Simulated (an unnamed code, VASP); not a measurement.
**Two plane-wave programs on Cd**

Contents of INCAR:

```
SYSTEM = Cd
  ALGO = Normal
  EDIFF = 1E-6
  ENCUT = 500
  GGA = PE
  GGA_COMPAT = .FALSE.
  ISIF = 2
  ISMEAR = 0
  LASPH = .TRUE.
  LCHARG = .TRUE.
  LELF = .TRUE.
  LREAL = .FALSE.
  LVHAR = .TRUE.
  LWAVE = .FALSE.
  NBANDS = 19
  NELM = 120
  PREC = Accurate
  SIGMA = 0.15
```

The input KPOINTS:

```
k-points
0
G
  18 18 8
  0 0 0
```

File POSCAR:

```
Cd
1.0
    2.9044006954      0.0000000000      0.0000000000
   -1.4522003477      2.5152847850      0.0000000000
    0.0000000000      0.0000000000      5.8985325000
Cd
2
Direct
    0.3333333333      0.6666666667      0.2500000000
    0.6666666667      0.3333333333      0.7500000000
```

Input for the unnamed code:

```yaml
crystal:
  lattice:
    - [2.9044006954, 0.0, 0.0]
    - [-1.4522003477, 2.515284785, 0.0]
    - [0.0, 0.0, 5.8985325]
  atoms:
    - { symbol: Cd, position: [0.3333333333, 0.6666666667, 0.25] }
    - { symbol: Cd, position: [0.6666666667, 0.3333333333, 0.75] }
basis:
  ecutwfc: 420
kpoints:
  mp_grid: { grid: [18, 18, 8] }
hamiltonian:
  xc: pbe
scf:
  occupations: { method: gaussian, width: 0.15 }
output:
  forces: true
  stress: true
  eigenvalues: true
```

Change from the starting cell: strain -0.025 along x and y, +0.050 along z, atoms carried along.

Alike in both runs: task single point; functional PBE; k mesh 18 × 18 × 8; occupations gaussian, width 0.15 eV; no spin polarisation.

|  | VASP | unnamed code |
| --- | --- | --- |
| version | VASP 6.6.1 | unnamed code |
| potentials or method | VASP PAW PBE potentials, release 64 (Cd) | scalar-relativistic, plane waves, PAW |
| plane-wave cutoff (eV) | 500 | 420 |
| valence electrons in the cell | 24 | 40 |

VASP gave:

```
gap on the k mesh at the Fermi level (eV)                     : none
pressure (GPa)                                                : 5.1
traceless stress, the component that is largest in VASP (GPa) : -3.75
```

Task: Estimate the unnamed code's values.

Result: gap on the k mesh at the Fermi level (eV): none; pressure (GPa): 4.7; traceless stress, the component that is largest in VASP (GPa): -3.52.

A gap of «none» marks a metal or a gap that the smearing closes. With one functional, cell and mesh, what is left measures potentials, basis and numerics. VASP's potentials hold 24 valence electrons a cell and the unnamed code's 40, so a difference there can come from the potentials and not from the codes.

Cost of the runs:

- unnamed code: 5.8 s of wall time on 1 thread of an Arm Neoverse V2, started by `dft run input.yaml --threads 1 --pin off --max-ram 2560MiB --backend cpu --events-out ev --progress --plain --runs-dir out`.

Each run was timed once on a host shared with other jobs, which can slow it. A run may also have computed things that aren't shown. The unnamed code was a development build. These times show the scale of the cost.
